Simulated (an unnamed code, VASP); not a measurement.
**Two plane-wave programs on Hf2Pd2Se2Br2O3**

```xyz
11
Lattice="5.6066 -0.0935 -0.0141 1.6139 5.3351 0.0025 1.3692 1.9153 8.3154" Properties=species:S:1:pos:R:3 pbc="T T T"
Hf    2.3902    3.4984    0.1883
Hf    6.1995    3.6586    8.1156
Pd    1.4915    3.6252    4.1590
Pd    0.6846    0.9576    4.1577
Se    1.0298    2.2924    2.1069
Se    7.5599    4.8645    6.1970
Br    4.2949    3.5785    4.1519
Br    3.4879    0.9109    4.1507
O     4.3489    3.6281    7.6532
O     4.2408    3.5289    0.6507
O     0.0000    0.0000    0.0000
```

Alike in both runs: functional RPBE; k mesh 5 × 5 × 4; occupations fermi-dirac, width 0.05 eV; no spin polarisation.

|  | VASP | unnamed code |
| --- | --- | --- |
| version | VASP 6.6.1 | unnamed code |
| potentials or method | VASP PAW PBE potentials, release 64 (Hf_pv, Pd, Se, Br, O) | unnamed-code PAW |
| plane-wave cutoff (eV) | 520 | 420 |
| valence electrons in the cell | 84 | 152 |
| task | single point | band structure |

The unnamed code gave:

- gap on the k mesh at the Fermi level (eV): none
- pressure (GPa): 2.3
- traceless stress, the component that is largest in VASP (GPa): -0.71
- rms of the force components (eV/Å): 0.067

Problem. What did VASP give for the same quantities?

Solution. gap on the k mesh at the Fermi level (eV): none; pressure (GPa): 1.8; traceless stress, the component that is largest in VASP (GPa): -0.91; rms of the force components (eV/Å): 0.043.

VASP's potentials were made for PBE, not for RPBE. Atom by atom the forces differ by 0.048 eV/Å (rms over components). A gap of «none» marks a metal or a gap that the smearing closes. With one functional, cell and mesh, what is left measures potentials, basis and numerics. VASP's potentials hold 84 valence electrons a cell and the unnamed code's 152, so a difference there can come from the potentials and not from the codes.

Neither program's run includes spin-orbit coupling.

Time and hardware:

- unnamed code: 19 s of wall time on 8 threads of an Arm Neoverse V2, started by `dft run input.yaml --threads 8 --pin off --max-ram 20480MiB --backend cpu --events-out ev --progress --plain --runs-dir out`.

Each run was timed once on a shared host, so it is rough. A run may also have computed things that aren't shown. The unnamed code was a development build. These times show the scale of the cost.
